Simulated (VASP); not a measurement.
Wanted: the native input for a VASP 6.6.1 run.

| Quantity | Value |
| --- | --- |
| Task | single point |
| Functional | PBE |
| Dispersion | D3(BJ) |
| Potentials or basis | VASP PAW PBE potentials, release 64 (Ga_d, P) |
| Cutoff | 400 eV |
| k mesh | 9 × 9 × 1 |
| Occupations | gaussian, width 0.05 eV |
| Spin | no spin polarisation |
| Dipole correction | yes |
| Further INCAR settings | ALGO = Normal; EDIFF = 1e-06; NBANDS = 16; NELMDL = -8 |

The structure of GaP lies in POSCAR:

```
GaP
1.0
    3.8810983029      0.0000000000      0.0000000000
   -1.9405491515      3.3611297249      0.0000000000
    0.0000000000      0.0000000000     15.8954031429
Ga P
1 1
Direct
    0.3333333333      0.6666666667      0.2765203942
    0.6666666667      0.3333333333      0.2516450803
```

These files were run (other wordings do the same):

INCAR

```
SYSTEM = GaP
ALGO     = Normal         ! electronic algorithm
DIPOL    = 0.5 0.5 0.264
EDIFF    = 1E-6           ! SCF threshold, eV
ENCUT    = 400            ! plane-wave cutoff, eV
GGA      = PE             ! functional
GGA_COMPAT= .False.      
IDIPOL   = 3            
ISIF     = 2              ! what is computed and relaxed
ISMEAR   = 0              ! smearing method
IVDW     = 12             ! dispersion correction
LASPH    = .True.         ! aspherical terms in the spheres
LCHARG   = .False.        ! write CHGCAR
LDIPOL   = .True.       
LREAL    = .False.        ! projectors in reciprocal space
LWAVE    = .False.        ! write WAVECAR
NBANDS   = 16             ! bands
NELM     = 120            ! most SCF steps
NELMDL   = -8           
PREC     = Accurate       ! precision mode
SIGMA    = 0.05           ! smearing width, eV
```

KPOINTS

```
k-points
0
Gamma
  9 9 1
  0 0 0
```

Potentials or basis: VASP PAW PBE potentials, release 64 (Ga_d, P).

The run is started by

```bash
$ cat potpaw_PBE.64/Ga_d/POTCAR potpaw_PBE.64/P/POTCAR > POTCAR
$ mpirun -np 1 vasp_std > vasp.out
```

It gave:

| Item | Value |
| --- | --- |
| Largest force | 0.004 eV/Å |
| Band gap on the k mesh | 1.77 eV (least direct gap 2.19 eV) |
| Dispersion energy per atom | -0.130 eV |

Run time: 57 s on 1 thread of Intel Xeon 8481C, on a shared host, peak memory 0.28 GiB.
